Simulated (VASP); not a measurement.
# RbGeF3 (P4/mmm) in VASP: further runs

Runs on RbGeF3. Level: r2SCAN. Tasks: single point.

Program: VASP 6.6.1. These are calculated values, not measurements. Logs are shortened: lines on timing, memory, paths and dates and some standing lists are left out, and cuts for length are marked.

### 1 The cell of the first run

The structure is tetragonal, space group P4/mmm (No. 123). Conventional cell: a = 4.424 Å, b = 4.424 Å, c = 4.336 Å, α = 90.00°, β = 90.00°, γ = 90.00°. Rb (site symmetry 4/mmm) has 12 F at 3.10 to 3.13 Å and 8 Ge at 3.81 Å within 4.1 Å. Ge (site symmetry 4/mmm) has 6 F at 2.17 to 2.21 Å within 2.9 Å. Within 2.9 Å of F (site symmetry mmm) lie 2 Ge at 2.21 Å. F (site symmetry 4/mmm) has 2 Ge at 2.17 Å within 2.9 Å.

### 2 Single point, r2SCAN (uniaxial x strain -2.0%)

Input file POSCAR:

```
RbGeF3
1.0
    4.3358729806      0.0000000000      0.0000000000
    0.0000000000      4.4243601843      0.0000000000
    0.0000000000      0.0000000000      4.4243601843
Rb Ge F
1 1 3
Direct
    0.0000000000      0.0000000000      0.0000000000
    0.5000000000      0.5000000000      0.5000000000
    0.5000000000      0.5000000000      0.0000000000
    0.5000000000      0.0000000000      0.5000000000
    0.0000000000      0.5000000000      0.5000000000
```

Input file INCAR.step1:

```
SYSTEM = RbGeF3
PREC = Accurate
ENCUT = 520
ISMEAR = 0
SIGMA = 0.01
LREAL = .FALSE.
LASPH = .TRUE.
NELM = 60
NBANDS = 30
GGA = PE
ALGO = Normal
EDIFF = 1E-4
LWAVE = .TRUE.
LCHARG = .FALSE.
```

Input file INCAR.step2:

```
SYSTEM = RbGeF3
PREC = Accurate
ENCUT = 520
EDIFF = 1E-6
ISMEAR = 0
SIGMA = 0.01
LREAL = .FALSE.
LASPH = .TRUE.
NELM = 60
ALGO = Normal
ISIF = 2
LWAVE = .FALSE.
LCHARG = .FALSE.
METAGGA = R2SCAN
LMIXTAU = .TRUE.
NBANDS = 30
ISTART = 1
```

Input file KPOINTS:

```
Automatic mesh
0
G
  6 6 6
  0 0 0
```

Potentials or basis: VASP PAW PBE potentials, release 64 (Rb_sv, Ge_d, F).

The run is started by

```bash
cat potpaw_PBE.64/Rb_sv/POTCAR potpaw_PBE.64/Ge_d/POTCAR potpaw_PBE.64/F/POTCAR > POTCAR
cp INCAR.step1 INCAR
mpirun -np 1 vasp_std > vasp.out
cp INCAR.step2 INCAR
mpirun -np 1 vasp_std > vasp.out
```

OUTCAR:

```text
SYSTEM = RbGeF3
   PREC = Accurate
   ENCUT = 520
   EDIFF = 1E-6
   ISMEAR = 0
   LREAL = .FALSE.
   LASPH = .TRUE.
   NELM = 60
   ISIF = 2
   METAGGA = R2SCAN
   ISTART = 1

 ion  position               nearest neighbor table
   1  0.000  0.000  0.000-   3 3.10   4 3.10   4 3.10   3 3.10   3 3.10   4 3.10   4 3.10   3 3.10
                             5 3.13   5 3.13   5 3.13   5 3.13   2 3.81   2 3.81   2 3.81   2 3.81
   2  0.500  0.500  0.500-   5 2.17   5 2.17   3 2.21   3 2.21   4 2.21   4 2.21   1 3.81   1 3.81
                             1 3.81   1 3.81   1 3.81   1 3.81   1 3.81   1 3.81
   3  0.500  0.500  0.000-   2 2.21   2 2.21   1 3.10   1 3.10   1 3.10   1 3.10
   4  0.500  0.000  0.500-   2 2.21   2 2.21   1 3.10   1 3.10   1 3.10   1 3.10
   5  0.000  0.500  0.500-   2 2.17   2 2.17   1 3.13   1 3.13   1 3.13   1 3.13

  LATTYP: Found a simple tetragonal cell.
 ALAT       =     4.4243601843
 C/A-ratio  =     0.9800000000

  Lattice vectors:

 A1 = (   0.0000000000,   4.4243601843,   0.0000000000)
 A2 = (   0.0000000000,   0.0000000000,   4.4243601843)
 A3 = (   4.3358729806,   0.0000000000,   0.0000000000)

Analysis of symmetry for initial positions (statically):
=====================================================================
 Subroutine PRICEL returns:
 Original cell was already a primitive cell.

 Routine SETGRP: Setting up the symmetry group for a
 simple tetragonal supercell.

 Subroutine GETGRP returns: Found 16 space group operations
 (whereof 16 operations were pure point group operations)
 out of a pool of 16 trial point group operations.

The static configuration has the point symmetry D_4h.

Analysis of symmetry for dynamics (positions and initial velocities):
=====================================================================
 Subroutine PRICEL returns:
 Original cell was already a primitive cell.

 Routine SETGRP: Setting up the symmetry group for a
 simple tetragonal supercell.

 Subroutine GETGRP returns: Found 16 space group operations
 (whereof 16 operations were pure point group operations)
 out of a pool of 16 trial point group operations.

The dynamic configuration has the point symmetry D_4h.

 Subroutine INISYM returns: Found 16 space group operations
 (whereof 16 operations are pure point group operations),
 and found     1 'primitive' translations

----------------------------------------------------------------------------------------

                                     Primitive cell

  volume of cell :      84.8746

  direct lattice vectors                    reciprocal lattice vectors
     4.335872981  0.000000000  0.000000000     0.230634063  0.000000000  0.000000000
     0.000000000  4.424360184  0.000000000     0.000000000  0.226021381  0.000000000
     0.000000000  0.000000000  4.424360184     0.000000000  0.000000000  0.226021381

  length of vectors
     4.335872981  4.424360184  4.424360184     0.230634063  0.226021381  0.226021381

  position of ions in fractional coordinates (direct lattice)
     0.000000000  0.000000000  0.000000000
     0.500000000  0.500000000  0.500000000
     0.500000000  0.500000000  0.000000000
     0.500000000  0.000000000  0.500000000
     0.000000000  0.500000000  0.500000000

  ion indices of the primitive-cell ions
   primitive index   ion index
                 1           1
                 2           2
                 3           3
                 4           4
                 5           5

----------------------------------------------------------------------------------------

 KPOINTS: Automatic mesh

Automatic generation of k-mesh.
 Grid dimensions read from file:
 generate k-points for:    6    6    6

 Generating k-lattice:

  Cartesian coordinates                     Fractional coordinates (reciprocal lattice)
     0.038439010  0.000000000  0.000000000     0.166666667  0.000000000  0.000000000
     0.000000000  0.037670230  0.000000000     0.000000000  0.166666667  0.000000000
     0.000000000  0.000000000  0.037670230     0.000000000  0.000000000  0.166666667

  Length of vectors
     0.038439010  0.037670230  0.037670230

  Shift w.r.t. Gamma in fractional coordinates (k-lattice)
     0.000000000  0.000000000  0.000000000

 Subroutine IBZKPT returns following result:
 ===========================================

 Found     40 irreducible k-points:

 Following reciprocal coordinates:
            Coordinates               Weight
  0.000000  0.000000  0.000000      1.000000
  0.166667  0.000000  0.000000      2.000000
  0.333333  0.000000  0.000000      2.000000
  0.500000  0.000000  0.000000      1.000000
  0.000000  0.166667  0.000000      4.000000
  0.166667  0.166667  0.000000      8.000000
[... 16 lines left out ...]
  0.333333  0.333333  0.166667     16.000000
  0.500000  0.333333  0.166667      8.000000
 [... further k-points ...]
   k-points           NKPTS =     40   k-points in BZ     NKDIM =     40   number of bands    NBANDS=     30
   number of dos      NEDOS =    301   number of ions     NIONS =      5
   total plane-waves  NPLWV =  41472
   dimension x,y,z NGX =    32 NGY =   36 NGZ =   36
   dimension x,y,z NGXF=    64 NGYF=   72 NGZF=   72
   ions per type =               1   1   3
   NGX,Y,Z   is equivalent  to a cutoff of  12.27, 13.53, 13.53 a.u.
   NGXF,Y,Z  is equivalent  to a cutoff of  24.54, 27.05, 27.05 a.u.
 SYSTEM =  RbGeF3
   PREC   = accura    normal or accurate (medium, high low for compatibility)
   ISTART =      1    job   : 0-new  1-cont  2-samecut
   ICHARG =      0    charge: 1-file 2-atom 10-const
   ISPIN  =      1    spin polarized calculation?
   LNONCOLLINEAR =      F non collinear calculations
   LSORBIT =      F    spin-orbit coupling
   LASPH  =      T    aspherical Exc in radial PAW
   ENCUT  =  520.0 eV  38.22 Ry    6.18 a.u.   8.06  8.23  8.23*2*pi/ulx,y,z
   NELM   =     60;   NELMIN=  2; NELMDL=  0     # of ELM steps
   EDIFF  = 0.1E-05   stopping-criterion for ELM
   LREAL  =      F    real-space projection
   EDIFFG = 0.1E-04   stopping-criterion for IOM
   NSW    =      0    number of steps for IOM
   IBRION =     -1    ionic relax: 0-MD 1-quasi-New 2-CG
   NFREE  =      0    steps in history (QN), initial steepest desc. (CG)
   ISIF   =      2    stress and relaxation
   ISYM   =      2    0-nonsym 1-usesym 2-fastsym
   POTIM  = 0.5000    time-step for ionic-motion
   TEBEG  =    0.0;   TEEND  =   0.0 temperature during run
   PSTRESS=    0.0 pullay stress
   NELECT =      44.0000    total number of electrons
   NUPDOWN=      -1.0000    fix difference up-down
   EMIN   =  10.00;   EMAX   =-10.00  energy-range for DOS
   EFERMI =   0.00;   METHOD = LEGACY
   ISMEAR =     0;   SIGMA  =   0.01  broadening in eV -4-tet -1-fermi 0-gaus
   EFERMI_NEDOS =   21; number of points for ismear=-14 and -15
   IALGO  =     38    algorithm
   IMIX   =      4    mixing-type and parameters
     AMIX     =   0.40;   BMIX     =  1.00
     AMIX_MAG =   1.60;   BMIX_MAG =  1.00
  volume/ion in A,a.u.               =      16.97       114.55
  Fermi-wavevector in a.u.,A,eV,Ry     =   1.315124  2.485223 23.531956  1.729550
  Thomas-Fermi vector in A             =   2.445328
   LORBIT       =      0    0 simple, 1 ext, 2 COOP (PROOUT), +10 PAW based schemes
   METAGGA = R2SCAN    functional components
   LHFCALC =     F    Hartree Fock is set to
   AEXX    =    0.0000 exact exchange contribution
   IVDW    =     0    specifies the selected vdW correction
   LEPSILON=     F    determine dielectric tensor
   LRPA    =     F    only Hartree local field effects (RPA)
 non-spin polarized calculation
 Gauss-broadening in eV      SIGMA  =   0.01
  energy-cutoff  :      520.00
  volume of cell :       84.87
 maximum number of plane-waves:      2312
   NGX = 17   NGY = 17   NGZ = 17

 number of electron      43.9999949 magnetization

 Free energy of the ion-electron system (eV)
  ---------------------------------------------------
  ext. energy  EPLUGINS =         0.00000000
  ---------------------------------------------------
  free energy    TOTEN  =       -49.23804215 eV

  energy without entropy =      -49.23804215  energy(sigma->0) =      -49.23804215

 E-fermi :   2.8539     XC(G=0):  -9.7671

 val. band max:        2.7034461840   @ k =   0.5000   0.5000   0.5000
 cond. band min:       4.5936403119   @ k =   0.5000   0.5000   0.5000
 fundamental gap:      1.8901941278
 Fermi energy:         2.8539201793

 k-point     1 :       0.0000    0.0000    0.0000
  band No.  band energies     occupation
      1     -25.5470      2.00000
      2     -23.8730      2.00000
      3     -23.7829      2.00000
      4     -23.4514      2.00000
      5     -23.4513      2.00000
      6     -23.4513      2.00000
[... 22 lines left out ...]
     29       9.9932      0.00000
     30      10.1685      0.00000

 k-point     2 :       0.1667    0.0000    0.0000
  band No.  band energies     occupation
      1     -25.5387      2.00000
      2     -23.8215      2.00000
      3     -23.7827      2.00000
      4     -23.4517      2.00000
      5     -23.4517      2.00000
      6     -23.4514      2.00000
[... 22 lines left out ...]
     29      10.1440      0.00000
     30      10.6253      0.00000

 k-point     3 :       0.3333    0.0000    0.0000
  band No.  band energies     occupation
      1     -25.5219      2.00000
      2     -23.7823      2.00000
      3     -23.7101      2.00000
      4     -23.4524      2.00000
      5     -23.4524      2.00000
      6     -23.4514      2.00000
[... 22 lines left out ...]
     29      10.5235      0.00000
     30      11.4558      0.00000

 k-point     4 :       0.5000    0.0000    0.0000
  band No.  band energies     occupation
      1     -25.5135      2.00000
      2     -23.7821      2.00000
      3     -23.6513      2.00000
      4     -23.4527      2.00000
      5     -23.4527      2.00000
      6     -23.4514      2.00000
[... 22 lines left out ...]
     29      10.7845      0.00000
     30      11.9829      0.00000

 k-point     5 :       0.0000    0.1667    0.0000
  band No.  band energies     occupation
      1     -25.5395      2.00000
      2     -23.8693      2.00000
      3     -23.7564      2.00000
      4     -23.4517      2.00000
      5     -23.4516      2.00000
      6     -23.4513      2.00000
[... 22 lines left out ...]
     29      10.3076      0.00000
     30      10.4824      0.00000
[... 526 lines left out ...]
     29      10.4802      0.00000
     30      11.4920      0.00000

 k-point    22 :       0.1667    0.3333    0.1667
  band No.  band energies     occupation
      1     -25.5137      2.00000
      2     -23.8019      2.00000
      3     -23.6635      2.00000
      4     -23.4525      2.00000
      5     -23.4524      2.00000
      6     -23.4519      2.00000
[... 22 lines left out ...]
     29      10.5883      0.00000
     30      11.0745      0.00000

 k-point    23 :       0.3333    0.3333    0.1667
  band No.  band energies     occupation
      1     -25.5031      2.00000
      2     -23.7014      2.00000
      3     -23.6182      2.00000
      4     -23.4530      2.00000
      5     -23.4526      2.00000
      6     -23.4524      2.00000
[... 22 lines left out ...]
     29      10.5260      0.00000
     30      10.5789      0.00000

 k-point    24 :       0.5000    0.3333    0.1667
  band No.  band energies     occupation
      1     -25.4977      2.00000
      2     -23.6859      2.00000
      3     -23.5382      2.00000
      4     -23.4533      2.00000
      5     -23.4529      2.00000
      6     -23.4524      2.00000
[... 22 lines left out ...]
     29      10.6883      0.00000
     30      10.9431      0.00000

 [... further k-points ...]

------------------------ aborting loop because EDIFF is reached ----------------------------------------

  FORCE on cell =-STRESS in cart. coord.  units (eV):
  Direction    XX          YY          ZZ          XY          YZ          ZX
  --------------------------------------------------------------------------------------
  -------------------------------------------------------------------------------------
  Total        1.1312073      0.3228287      0.3228287      0.0000000      0.0000000     -0.0000000
  in kB       21.3538046      6.0940390      6.0940390      0.0000000      0.0000000     -0.0000000
  external PRESSURE =      11.1806276 kB  Pullay stress =       0.0000000 kB

 VOLUME and BASIS-vectors are now :
 -----------------------------------------------------------------------------
  energy-cutoff  :      520.00
  volume of cell :       84.87
      direct lattice vectors                 reciprocal lattice vectors
     4.335872981  0.000000000  0.000000000     0.230634063  0.000000000  0.000000000
     0.000000000  4.424360184  0.000000000     0.000000000  0.226021381  0.000000000
     0.000000000  0.000000000  4.424360184     0.000000000  0.000000000  0.226021381

 POSITION                                       TOTAL-FORCE (eV/Angst)
 -----------------------------------------------------------------------------------
      0.00000      0.00000      0.00000         0.000000      0.000000      0.000000
      2.16794      2.21218      2.21218         0.000000      0.000000      0.000000
      2.16794      2.21218      0.00000         0.000000      0.000000      0.000000
      2.16794      0.00000      2.21218         0.000000      0.000000      0.000000
      0.00000      2.21218      2.21218         0.000000      0.000000      0.000000
 -----------------------------------------------------------------------------------
    total drift:                                0.000000     -0.000000     -0.000000

  FREE ENERGIE OF THE ION-ELECTRON SYSTEM (eV)
  ---------------------------------------------------
  free  energy   TOTEN  =       -49.2380421471 eV

  energy  without entropy=      -49.2380421471  energy(sigma->0) =      -49.23804215
```

Wall time 2.3 min (1 thread of Intel Xeon 6975P-C (Granite Rapids), shared host); peak memory 0.26 GiB.

What came out:

- Free energy: -49.2380 eV
- Pressure: 1.1 GPa
- Band gap on the k mesh: 1.89 eV

Caveat: the cell differs from its parent crystal (uniaxial x strain -2.0%); the PAW data sets were made with another functional, which shifts forces and pressure a little.

### 3 Single point, r2SCAN (uniaxial z strain +0.5%)

POSCAR, as its differences from that of step 2:

```diff
@@ -2,5 +2,5 @@
 1.0
-    4.3358729806      0.0000000000      0.0000000000
+    4.4243601843      0.0000000000      0.0000000000
     0.0000000000      4.4243601843      0.0000000000
-    0.0000000000      0.0000000000      4.4243601843
+    0.0000000000      0.0000000000      4.4464819852
 Rb Ge F
```

Input file INCAR.step1:

```
  PREC = Accurate
  ENCUT = 520
  ISMEAR = 0
  SIGMA = 0.01
  LREAL = False
  LASPH = True
  NELM = 60
  NBANDS = 30
  GGA = PE
  ALGO = Normal
  EDIFF = 1E-4
  LWAVE = True
  LCHARG = False
```

Input file INCAR.step2:

```
  PREC = Accurate
  ENCUT = 520
  EDIFF = 1E-6
  ISMEAR = 0
  SIGMA = 0.01
  LREAL = False
  LASPH = True
  NELM = 60
  ALGO = Normal
  ISIF = 2
  LWAVE = False
  LCHARG = False
  METAGGA = R2SCAN
  LMIXTAU = True
  NBANDS = 30
  ISTART = 1
```

Input file KPOINTS:

```
regular mesh
0
Gamma
  6 6 6
```

Potentials or basis: VASP PAW PBE potentials, release 64 (Rb_sv, Ge_d, F).

The run is started by

```bash
cat potpaw_PBE.64/Rb_sv/POTCAR potpaw_PBE.64/Ge_d/POTCAR potpaw_PBE.64/F/POTCAR > POTCAR
cp INCAR.step1 INCAR
mpirun -np 1 vasp_std > vasp.out
cp INCAR.step2 INCAR
mpirun -np 1 vasp_std > vasp.out
```

Wall time 2.7 min (1 thread of Intel Xeon 6975P-C (Granite Rapids), shared host); peak memory 0.27 GiB.

Results (log left out):

```
Free energy            : -49.2507 eV
Pressure               : -0.4 GPa
Band gap on the k mesh : 2.05 eV
```

Stress tensor (GPa, compression positive):
```
-0.32  0.00  0.00
 0.00 -0.32  0.00
 0.00  0.00 -0.65
```

Levels at points of the mesh, in eV from the valence-band top:
```tsv
k point	band 20	band 21	band 22	band 23	band 24	band 25
(0.00, 0.00, 0.00)	-5.17	-5.17	-5.17	4.26	5.25	5.27
(0.50, 0.00, 0.00)	-5.32	-5.30	-2.81	2.79	5.38	5.46
(0.50, 0.50, 0.00)	-5.45	-4.92	-1.29	2.87	2.87	5.32
(0.00, 0.00, 0.50)	-5.32	-5.32	-2.83	2.75	5.46	5.46
(0.50, 0.00, 0.50)	-5.49	-4.92	-1.31	2.83	2.88	5.42
(0.50, 0.50, 0.50)	-4.90	-4.90	0.00	2.05	2.10	2.10
```

Caveat: the cell differs from its parent crystal (uniaxial z strain +0.5%); the PAW data sets were made with another functional, which shifts forces and pressure a little. A k mesh can miss the band edges.
